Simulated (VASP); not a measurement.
# Na (Im-3m) in VASP: a series of runs

Na is run at these levels: PBEsol; tasks: single point.

All numbers are computed with VASP 6.6.1; they aren't measurements. Logs are shortened: lines on timing, memory, paths and dates and some standing lists are left out, and cuts for length are marked.

### 1 The cell of the first run

The structure is cubic, space group Im-3m (No. 229). Conventional cell: a = 3.403 Å, b = 3.403 Å, c = 3.403 Å, α = 90.00°, β = 90.00°, γ = 90.00°. Na (site symmetry m-3m) has 14 Na at 2.95 to 3.40 Å within 3.9 Å.

### 2 Single point, PBEsol

INCAR

```
ALGO     = Normal         # electronic algorithm
EDIFF    = 1E-6           # SCF threshold, eV
ENCUT    = 500            # plane-wave cutoff, eV
GGA      = PS             # functional
GGA_COMPAT= F            
ISIF     = 2              # what is computed and relaxed
ISMEAR   = -1             # smearing method
LASPH    = T              # aspherical terms in the spheres
LCHARG   = F              # write CHGCAR
LREAL    = F              # projectors in reciprocal space
LWAVE    = F              # write WAVECAR
NBANDS   = 10             # bands
NELM     = 120            # most SCF steps
PREC     = Accurate       # precision mode
SIGMA    = 0.05           # smearing width, eV
```

KPOINTS

```
k-points
0
Gamma
  18 18 18
```

POSCAR

```
Na
1.0
   -1.7015216159      1.7015216159      1.7015216159
    1.7015216159     -1.7015216159      1.7015216159
    1.7015216159      1.7015216159     -1.7015216159
Na
1
Direct
    0.0000000000      0.0000000000      0.0000000000
```

Potentials or basis: VASP PAW PBE potentials, release 64 (Na_pv).

The run is started by

```console
$ cat potpaw_PBE.64/Na_pv/POTCAR > POTCAR
$ mpirun -np 1 vasp_std > vasp.out
```

OUTCAR:

```text
EDIFF = 1E-6
   ENCUT = 500
   GGA = PS
   ISIF = 2
   ISMEAR = -1
   LASPH = T
   LREAL = F
   NELM = 120
   PREC = Accurate

 ion  position               nearest neighbor table
   1  0.000  0.000  0.000-

  LATTYP: Found a body centered cubic cell.
 ALAT       =     3.4030432318

  Lattice vectors:

 A1 = (  -1.7015216159,   1.7015216159,   1.7015216159)
 A2 = (   1.7015216159,  -1.7015216159,   1.7015216159)
 A3 = (   1.7015216159,   1.7015216159,  -1.7015216159)

Analysis of symmetry for initial positions (statically):
=====================================================================
 Subroutine PRICEL returns:
 Original cell was already a primitive cell.

 Routine SETGRP: Setting up the symmetry group for a
 body centered cubic supercell.

 Subroutine GETGRP returns: Found 48 space group operations
 (whereof 48 operations were pure point group operations)
 out of a pool of 48 trial point group operations.

The static configuration has the point symmetry O_h .

Analysis of symmetry for dynamics (positions and initial velocities):
=====================================================================
 Subroutine PRICEL returns:
 Original cell was already a primitive cell.

 Routine SETGRP: Setting up the symmetry group for a
 body centered cubic supercell.

 Subroutine GETGRP returns: Found 48 space group operations
 (whereof 48 operations were pure point group operations)
 out of a pool of 48 trial point group operations.

The dynamic configuration has the point symmetry O_h .

 Subroutine INISYM returns: Found 48 space group operations
 (whereof 48 operations are pure point group operations),
 and found     1 'primitive' translations

----------------------------------------------------------------------------------------

                                     Primitive cell

  volume of cell :      19.7048

  direct lattice vectors                    reciprocal lattice vectors
    -1.701521616  1.701521616  1.701521616     0.000000000  0.293854627  0.293854627
     1.701521616 -1.701521616  1.701521616     0.293854627  0.000000000  0.293854627
     1.701521616  1.701521616 -1.701521616     0.293854627  0.293854627  0.000000000

  length of vectors
     2.947121889  2.947121889  2.947121889     0.415573199  0.415573199  0.415573199

  position of ions in fractional coordinates (direct lattice)
     0.000000000  0.000000000  0.000000000

  ion indices of the primitive-cell ions
   primitive index   ion index
                 1           1

----------------------------------------------------------------------------------------

 KPOINTS: k-points

Automatic generation of k-mesh.
 Grid dimensions read from file:
 generate k-points for:   18   18   18

 Generating k-lattice:

  Cartesian coordinates                     Fractional coordinates (reciprocal lattice)
     0.000000000  0.016325257  0.016325257     0.055555556  0.000000000  0.000000000
     0.016325257  0.000000000  0.016325257     0.000000000  0.055555556  0.000000000
     0.016325257  0.016325257  0.000000000     0.000000000  0.000000000  0.055555556

  Length of vectors
     0.023087400  0.023087400  0.023087400

  Shift w.r.t. Gamma in fractional coordinates (k-lattice)
     0.000000000  0.000000000  0.000000000

 Subroutine IBZKPT returns following result:
 ===========================================

 Found    195 irreducible k-points:

 Following reciprocal coordinates:
            Coordinates               Weight
  0.000000  0.000000  0.000000      1.000000
  0.055556  0.000000  0.000000     12.000000
  0.111111  0.000000  0.000000     12.000000
  0.166667  0.000000  0.000000     12.000000
  0.222222  0.000000  0.000000     12.000000
  0.277778  0.000000  0.000000     12.000000
[... 16 lines left out ...]
  0.333333  0.111111  0.000000     48.000000
  0.388889  0.111111  0.000000     48.000000
 [... further k-points ...]
   k-points           NKPTS =    195   k-points in BZ     NKDIM =    195   number of bands    NBANDS=     10
   number of dos      NEDOS =    301   number of ions     NIONS =      1
   total plane-waves  NPLWV =  13824
   dimension x,y,z NGX =    24 NGY =   24 NGZ =   24
   dimension x,y,z NGXF=    48 NGYF=   48 NGZF=   48
   ions per type =               1
   NGX,Y,Z   is equivalent  to a cutoff of  13.54, 13.54, 13.54 a.u.
   NGXF,Y,Z  is equivalent  to a cutoff of  27.08, 27.08, 27.08 a.u.
 SYSTEM =  unknown system
   PREC   = accura    normal or accurate (medium, high low for compatibility)
   ISTART =      0    job   : 0-new  1-cont  2-samecut
   ICHARG =      2    charge: 1-file 2-atom 10-const
   ISPIN  =      1    spin polarized calculation?
   LNONCOLLINEAR =      F non collinear calculations
   LSORBIT =      F    spin-orbit coupling
   LASPH  =      T    aspherical Exc in radial PAW
   ENCUT  =  500.0 eV  36.75 Ry    6.06 a.u.   5.37  5.37  5.37*2*pi/ulx,y,z
   NELM   =    120;   NELMIN=  2; NELMDL= -5     # of ELM steps
   EDIFF  = 0.1E-05   stopping-criterion for ELM
   LREAL  =      F    real-space projection
   EDIFFG = 0.1E-04   stopping-criterion for IOM
   NSW    =      0    number of steps for IOM
   IBRION =     -1    ionic relax: 0-MD 1-quasi-New 2-CG
   NFREE  =      0    steps in history (QN), initial steepest desc. (CG)
   ISIF   =      2    stress and relaxation
   ISYM   =      2    0-nonsym 1-usesym 2-fastsym
   POTIM  = 0.5000    time-step for ionic-motion
   TEBEG  =    0.0;   TEEND  =   0.0 temperature during run
   PSTRESS=    0.0 pullay stress
   NELECT =       7.0000    total number of electrons
   NUPDOWN=      -1.0000    fix difference up-down
   EMIN   =  10.00;   EMAX   =-10.00  energy-range for DOS
   EFERMI =   0.00;   METHOD = LEGACY
   ISMEAR =    -1;   SIGMA  =   0.05  broadening in eV -4-tet -1-fermi 0-gaus
   EFERMI_NEDOS =   21; number of points for ismear=-14 and -15
   IALGO  =     38    algorithm
   IMIX   =      4    mixing-type and parameters
     AMIX     =   0.40;   BMIX     =  1.00
     AMIX_MAG =   1.60;   BMIX_MAG =  1.00
  volume/ion in A,a.u.               =      19.70       132.97
  Fermi-wavevector in a.u.,A,eV,Ry     =   1.159445  2.191033 18.290476  1.344312
  Thomas-Fermi vector in A             =   2.296037
   LORBIT       =      0    0 simple, 1 ext, 2 COOP (PROOUT), +10 PAW based schemes
   GGA     = PS    functional components
   LHFCALC =     F    Hartree Fock is set to
   AEXX    =    0.0000 exact exchange contribution
   IVDW    =     0    specifies the selected vdW correction
   LEPSILON=     F    determine dielectric tensor
   LRPA    =     F    only Hartree local field effects (RPA)
 non-spin polarized calculation
  energy-cutoff  :      500.00
  volume of cell :       19.70
 maximum number of plane-waves:       531
 NGX is ok and might be reduce to    24

 number of electron       7.0000003 magnetization

 Free energy of the ion-electron system (eV)
  ---------------------------------------------------
  ext. energy  EPLUGINS =         0.00000000
  ---------------------------------------------------
  free energy    TOTEN  =        -0.92535448 eV

  energy without entropy =       -0.92270174  energy(sigma->0) =       -0.92402811

 E-fermi :   2.9259     XC(G=0):  -8.4635

 val. band max:        2.8395552150   @ k =   0.3333   0.1111   0.0556
 cond. band min:       2.9805839528   @ k =  -0.3333   0.3889   0.2222
 fundamental gap:      0.1410287378
 Fermi energy:         2.9259188978

 k-point     1 :       0.0000    0.0000    0.0000
  band No.  band energies     occupation
      1     -21.7618      2.00000
      2     -21.7618      2.00000
      3     -21.7618      2.00000
      4      -2.0015      2.00000
      5      19.3137      0.00000
      6      19.3137      0.00000
      7      19.3137      0.00000
      8      20.8328      0.00000
      9      20.8328      0.00000
     10      21.7444      0.00000

 k-point     2 :       0.0556    0.0000    0.0000
  band No.  band energies     occupation
      1     -21.7706      2.00000
      2     -21.7643      2.00000
      3     -21.7618      2.00000
      4      -1.9147      2.00000
      5      18.3005      0.00000
      6      18.7237      0.00000
      7      19.2191      0.00000
      8      20.1694      0.00000
      9      20.1930      0.00000
     10      22.4693      0.00000

 k-point     3 :       0.1111    0.0000    0.0000
  band No.  band energies     occupation
      1     -21.7961      2.00000
      2     -21.7715      2.00000
      3     -21.7621      2.00000
      4      -1.6562      2.00000
      5      16.2972      0.00000
      6      17.7203      0.00000
      7      18.9749      0.00000
      8      19.3407      0.00000
      9      20.1018      0.00000
     10      23.3744      0.00000

 k-point     4 :       0.1667    0.0000    0.0000
  band No.  band energies     occupation
      1     -21.8348      2.00000
      2     -21.7825      2.00000
      3     -21.7625      2.00000
      4      -1.2311      2.00000
      5      14.2731      0.00000
      6      16.7564      0.00000
      7      18.5785      0.00000
      8      18.6607      0.00000
      9      20.1001      0.00000
     10      24.1004      0.00000
[... 222 lines left out ...]
 k-point    22 :       0.2778    0.1111   -0.0000
  band No.  band energies     occupation
      1     -21.9747      2.00000
      2     -21.8297      2.00000
      3     -21.7748      2.00000
      4       1.1903      2.00000
      5       8.9738      0.00000
      6      12.8070      0.00000
      7      16.9573      0.00000
      8      18.2282      0.00000
      9      21.3834      0.00000
     10      23.6320      0.00000

 k-point    23 :       0.3333    0.1111    0.0000
  band No.  band energies     occupation
      1     -22.0052      2.00000
      2     -21.8433      2.00000
      3     -21.7755      2.00000
      4       2.1786      2.00000
      5       7.4314      0.00000
      6      12.4380      0.00000
      7      16.6692      0.00000
      8      17.9764      0.00000
      9      21.3590      0.00000
     10      23.9707      0.00000

 k-point    24 :       0.3889    0.1111    0.0000
  band No.  band energies     occupation
      1     -22.0248      2.00000
      2     -21.8522      2.00000
      3     -21.7759      2.00000
      4       3.2636      0.00233
      5       6.0155      0.00000
      6      12.2177      0.00000
      7      16.4881      0.00000
      8      17.8200      0.00000
      9      21.2947      0.00000
     10      24.3767      0.00000

 [... further k-points ...]

------------------------ aborting loop because EDIFF is reached ----------------------------------------

  FORCE on cell =-STRESS in cart. coord.  units (eV):
  Direction    XX          YY          ZZ          XY          YZ          ZX
  --------------------------------------------------------------------------------------
  -------------------------------------------------------------------------------------
  Total        1.8253829      1.8253829      1.8253829      0.0000000     -0.0000000      0.0000000
  in kB      148.4199053    148.4199053    148.4199053      0.0000000     -0.0000000      0.0000000
  external PRESSURE =     148.4199053 kB  Pullay stress =       0.0000000 kB

 VOLUME and BASIS-vectors are now :
 -----------------------------------------------------------------------------
  energy-cutoff  :      500.00
  volume of cell :       19.70
      direct lattice vectors                 reciprocal lattice vectors
    -1.701521616  1.701521616  1.701521616     0.000000000  0.293854627  0.293854627
     1.701521616 -1.701521616  1.701521616     0.293854627  0.000000000  0.293854627
     1.701521616  1.701521616 -1.701521616     0.293854627  0.293854627  0.000000000

 POSITION                                       TOTAL-FORCE (eV/Angst)
 -----------------------------------------------------------------------------------
      0.00000      0.00000      0.00000        -0.000000      0.000000      0.000000
 -----------------------------------------------------------------------------------
    total drift:                                0.000000      0.000000     -0.000000

  FREE ENERGIE OF THE ION-ELECTRON SYSTEM (eV)
  ---------------------------------------------------
  free  energy   TOTEN  =        -0.9253544769 eV

  energy  without entropy=       -0.9227017438  energy(sigma->0) =       -0.92402811
```

Run time: 14 s. Hardware: 1 thread of Intel Xeon (Emerald Rapids), shared host; peak memory 0.15 GiB.

What came out:

| Item | Value |
| --- | --- |
| Free energy | -0.9254 eV |
| Pressure | 14.8 GPa |
| Band gap on the k mesh | zero (an odd number of electrons rules out a gap without spin polarisation) |

Levels at points of the mesh, in eV from the Fermi level:
| k point | band 1 | band 2 | band 3 | band 4 | band 5 | band 6 |
| --- | --- | --- | --- | --- | --- | --- |
| (0.00, 0.00, 0.00) | -24.69 | -24.69 | -24.69 | -4.93 | 16.39 | 16.39 |
| (0.50, 0.00, 0.00) | -24.97 | -24.77 | -24.69 | 1.00 | 1.90 | 11.04 |
| (0.50, 0.50, 0.50) | -24.87 | -24.87 | -24.87 | 5.42 | 5.42 | 7.61 |

Caveat: the cell stands under pressure; the PAW data sets were made with another functional, which shifts forces and pressure a little.

### 3 Single point, PBEsol

This run uses another cell than the first one, of 36.23 Å³/atom.

INCAR

```
SYSTEM = Na
  ALGO = Normal
  EDIFF = 1E-6
  ENCUT = 500
  GGA = PS
  GGA_COMPAT = .False.
  ISIF = 2
  ISMEAR = -1
  LASPH = .True.
  LCHARG = .False.
  LREAL = .False.
  LWAVE = .False.
  NBANDS = 10
  NELM = 120
  PREC = Accurate
  SIGMA = 0.05
```

KPOINTS

```
k-points
0
Gamma
  18 18 18
  0 0 0
```

POSCAR

```
Na
1.0
   -2.0844862031      2.0844862031      2.0844862031
    2.0844862031     -2.0844862031      2.0844862031
    2.0844862031      2.0844862031     -2.0844862031
Na
1
Direct
    0.0000000000      0.0000000000      0.0000000000
```

Potentials or basis: VASP PAW PBE potentials, release 64 (Na_pv).

The run is started by

```console
$ cat potpaw_PBE.64/Na_pv/POTCAR > POTCAR
$ mpirun -np 1 vasp_std > vasp.out
```

It took 16 s on 1 thread of Intel Xeon 8481C, shared host; peak memory 0.19 GiB.

It converged, with:

```
Free energy            : -1.4016 eV
Pressure               : 0.0 GPa
Band gap on the k mesh : zero (an odd number of electrons rules out a gap without spin polarisation)
```

Levels at points of the mesh, in eV from the Fermi level:
| k point | band 1 | band 2 | band 3 | band 4 | band 5 | band 6 | band 7 | band 8 |
| --- | --- | --- | --- | --- | --- | --- | --- | --- |
| (0.00, 0.00, 0.00) | -24.77 | -24.77 | -24.77 | -3.33 | 11.88 | 11.88 | 11.88 | 12.90 |
| (0.50, 0.00, 0.00) | -24.81 | -24.78 | -24.77 | 0.75 | 1.25 | 8.30 | 9.31 | 9.39 |
| (0.50, 0.50, 0.50) | -24.80 | -24.80 | -24.80 | 4.55 | 4.55 | 4.97 | 4.97 | 4.97 |

Caveat: the PAW data sets were made with another functional, which shifts forces and pressure a little.

The gap in the log of VASP goes by the Fermi energy; the results here count the filled bands.